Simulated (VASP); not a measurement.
A run of VASP 6.6.1 is set up as follows.

The input POSCAR:

```
Co
1.0
    2.2848713209      0.0000000000      0.0000000000
    0.0000000000      2.2848713209      0.0000000000
    0.0000000000      0.0000000000      2.2848713209
Co
1
Direct
    0.0000000000      0.0000000000      0.0000000000
```

INCAR.step1

```
ALGO     = Normal         # electronic algorithm
EDIFF    = 1E-5           # SCF threshold, eV
ENCUT    = 520            # plane-wave cutoff, eV
GGA      = PE             # functional
ISIF     = 2              # what is computed and relaxed
ISMEAR   = -1             # smearing method
LASPH    = True           # aspherical terms in the spheres
LREAL    = False          # projectors in reciprocal space
LWAVE    = True           # write WAVECAR
NBANDS   = 10             # bands
NELM     = 60             # most SCF steps
PREC     = Accurate       # precision mode
SIGMA    = 0.1            # smearing width, eV
```

INCAR.step2

```
ALGO     = Normal         # electronic algorithm
EDIFF    = 1E-7           # SCF threshold, eV
ENCUT    = 520            # plane-wave cutoff, eV
GGA      = PE             # functional
HFSCREEN = 0.2079         # screening, 1/A
ISIF     = 2              # what is computed and relaxed
ISMEAR   = -1             # smearing method
ISTART   = 1            
LASPH    = True           # aspherical terms in the spheres
LCHARG   = True           # write CHGCAR
LELF     = True           # ELF
LHFCALC  = True           # exact exchange
LREAL    = False          # projectors in reciprocal space
LVHAR    = True         
LWAVE    = False          # write WAVECAR
NBANDS   = 10             # bands
NELM     = 60             # most SCF steps
PREC     = Accurate       # precision mode
PRECFOCK = Normal       
SIGMA    = 0.1            # smearing width, eV
```

File KPOINTS:

```
k-points
0
Gamma
  7 7 7
```

Potentials or basis: VASP PAW PBE potentials, release 64 (Co).

Run with:

```console
$ cat potpaw_PBE.64/Co/POTCAR > POTCAR
$ cp INCAR.step1 INCAR
$ mpirun -np 1 vasp_std > vasp.out
$ cp INCAR.step2 INCAR
$ mpirun -np 1 vasp_std > vasp.out
```

Question: What does it give for the pressure?

Answer: -11.9 GPa.

Question: Estimate the band gap on the k mesh.

Answer: Zero (an odd number of electrons rules out a gap without spin polarisation).

Caveat: the k points lie up to 0.39 Å⁻¹ apart, too coarse for converged energies and pressures of a metal; the PAW data sets were made with another functional, which shifts forces and pressure a little; the run has no spin polarisation. Spin polarisation is off, so any magnetic state and its effect on volume and gap are missing.

Timing: the HSE06 single point behind this took 14 min on one MPI rank of Intel Xeon 8259CL. The host was shared, so the time is rough.
